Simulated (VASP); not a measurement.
Crystal: GaBiSe3.

```
Ga Bi Se
1.0
     4.43952    0.00000    0.00000
    -2.21976    3.84474    0.00000
     0.00000    0.00000    8.02416
Ga Bi Se
1 1 3
Direct
  0.66667 0.33333 0.50000
  0.33333 0.66667 0.00000
  0.33333 0.66667 0.27818
  0.33333 0.66667 0.72182
  0.00000 0.00000 0.50000
```

The cell was generated, and may not be a known phase.

| Property | Result |
| --- | --- |
| Program | VASP 6.6.1 |
| Task | relaxation of cell and atoms |
| Functional | PBE |
| Potentials or basis | VASP PAW PBE potentials, release 64 (Ga_d, Bi_d, Se) |
| Cutoff | 500 eV |
| k mesh | 3 × 3 × 2 |
| Occupations | gaussian, width 0.15 eV |
| Spin | no spin polarisation |

At the start: pressure 14.8 GPa; volume 27.39 Å³/atom.

Problem. Where does the relaxation end?

Solution. Over 12 steps the energy falls by 534.8 meV/atom and the volume is 30.73 Å³/atom (+12.2 %); space group P-6m2 (No. 187, to 0.1 Å) before and after.

The path:
```
step  energy change (eV)  largest force (eV/Å)  pressure (GPa)  volume (Å³)
   1              0.0000                5.8672           14.76       136.96
   2             -1.1939                0.5537           -5.27       188.23
   3             -2.4855                0.7295           -1.43       159.48
   4             -2.4988                0.6626           -1.08       158.36
   5             -2.5059                0.5484           -0.56       156.85
   6             -2.5053                0.5818           -0.70       157.25
   7             -2.5641                0.5896           -0.52       155.08
   8             -2.6168                0.5599           -0.04       151.34
   9             -2.6191                0.5488            0.12       150.29
  10             -2.6580                0.2231            0.65       149.42
  11             -2.6616                0.0561            0.92       149.07
  12             -2.6739                0.0169           -0.18       153.64
```

Final structure:
```
Ga Bi Se
1.0
     4.32394    0.00000    0.00000
    -2.16197    3.74465    0.00000
     0.00000    0.00000    9.48911
Ga Bi Se
1 1 3
Direct
  0.66667 0.33333 0.50000
  0.33333 0.66667 0.00000
  0.33333 0.66667 0.27925
  0.33333 0.66667 0.72075
  0.00000 0.00000 0.50000
```

Caveat: the k points lie up to 0.56 Å⁻¹ apart in the final cell, too coarse for converged energies and pressures of a metal; a cell axis changed by over 15 % at a fixed basis, so the end point is rough.

Cost: the PBE cell relaxation behind this (5 atoms in its input) took 3.2 min of wall time on one MPI rank of Intel Xeon 8481C. Launch command: `mpirun -np 1 vasp_std > vasp.out`. The host was shared with other jobs.
